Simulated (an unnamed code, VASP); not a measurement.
**InGa3N4: VASP beside the unnamed code**

```
Ga N In
1.0
     3.25766    0.00000    0.00000
     0.00000    3.25766    0.00000
     0.00000    0.00000    9.30063
Ga N In
3 4 1
Direct
  0.00000 0.00000 0.76452
  0.50000 0.50000 0.00000
  0.00000 0.00000 0.23548
  0.00000 0.50000 0.88237
  0.50000 0.00000 0.11763
  0.00000 0.50000 0.35204
  0.50000 0.00000 0.64796
  0.50000 0.50000 0.50000
```

Alike in both runs: task single point; functional r2SCAN; k mesh 8 × 8 × 4; no spin polarisation.

|  | VASP | unnamed code |
| --- | --- | --- |
| version | VASP 6.6.1 | unnamed code |
| potentials or method | VASP PAW PBE potentials, release 64 (Ga_d, N, In_d) | plane waves, PAW |
| plane-wave cutoff (eV) | 660 | 500 |
| occupations | gaussian, width 0.01 eV | fixed |
| valence electrons in the cell | 72 | 72 |

```tsv
	VASP	unnamed code	unnamed code less VASP
gap on the k mesh at the Fermi level (eV)	1.25	1.24	-0.008
pressure (GPa)	1.7	0.0	-1.74
rms of the force components (eV/Å)	0.009	0.001	-0.0080
```

VASP's potentials were made for PBE, not for r2SCAN.

Cost of the runs:

- unnamed code: 13 s of wall time on 4 threads of an Arm Neoverse V1, started by `dft run input.yaml --threads 4 --pin off --max-ram 6451MiB --backend cpu --events-out ev --progress --plain --runs-dir out`.

Each run was timed once on a shared host, so it is rough. A time includes anything else that the run computed. The unnamed code was a development build. These times show the scale of the cost.
